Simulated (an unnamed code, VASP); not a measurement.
# C6F: VASP beside the unnamed code

```xyz
14
Lattice="4.9327 0.0000 0.0000 -1.2332 8.7859 0.0000 0.0000 0.0000 22.7907" Properties=species:S:1:pos:R:3 pbc="T T T"
C     0.0000    0.6923    4.0000
C     2.4663    0.6923    4.0000
C     1.2332    0.8654    4.6906
C     3.6995    0.8654    4.6906
C     1.2332    1.2116    6.0718
C     3.6995    1.2116    6.0718
C     0.0000    1.3811    6.7447
C     2.4663    1.3811    6.7447
C     0.0000    1.7459    8.1881
C     2.4663    1.7459    8.1881
C     1.2332    1.9005    8.7907
C     3.6995    1.9005    8.7907
F     1.3318    1.1974    9.9107
F     1.1345    2.6036    9.9107
```

Alike in both runs: task single point; functional PBE; k mesh 6 × 3 × 1; occupations gaussian, width 0.1 eV; no spin polarisation.

```csv
,VASP,unnamed code
version,VASP 6.6.1,unnamed code
potentials or method,"VASP PAW PBE potentials, release 64 (C, F)","scalar-relativistic, plane waves, PAW"
plane-wave cutoff (eV),520,420
valence electrons in the cell,62,62
```

The unnamed code gave:

- gap on the k mesh at the Fermi level (eV): none
- rms of the force components (eV/Å): 6.029

**Question.** Which values does VASP return?

**Answer.** gap on the k mesh at the Fermi level (eV): none; rms of the force components (eV/Å): 6.188.

Atom by atom the forces differ by 0.225 eV/Å (rms over components). A gap of «none» marks a metal or a gap that the smearing closes. With one functional, cell and mesh, what is left measures potentials, basis and numerics. The unnamed code's warnings: xc potential rough in thin density.

Time and hardware:

|  | VASP | unnamed code |
| --- | --- | --- |
| wall time | not given | 93 s |
| run on | 1 core | 1 thread |
| processor | Intel Xeon 6975P-C (Granite Rapids) | Arm Neoverse V2 |
| launch command | `mpirun -np 1 vasp_std > vasp.out` | `dft run input.yaml --threads 1 --pin off --max-ram 3072MiB --backend cpu --events-out ev --progress --plain --runs-dir out` |

Each run was timed once on a host shared with other jobs, which can slow it. A time includes anything else that the run computed. The unnamed code was a development build. These times show the scale of the cost.
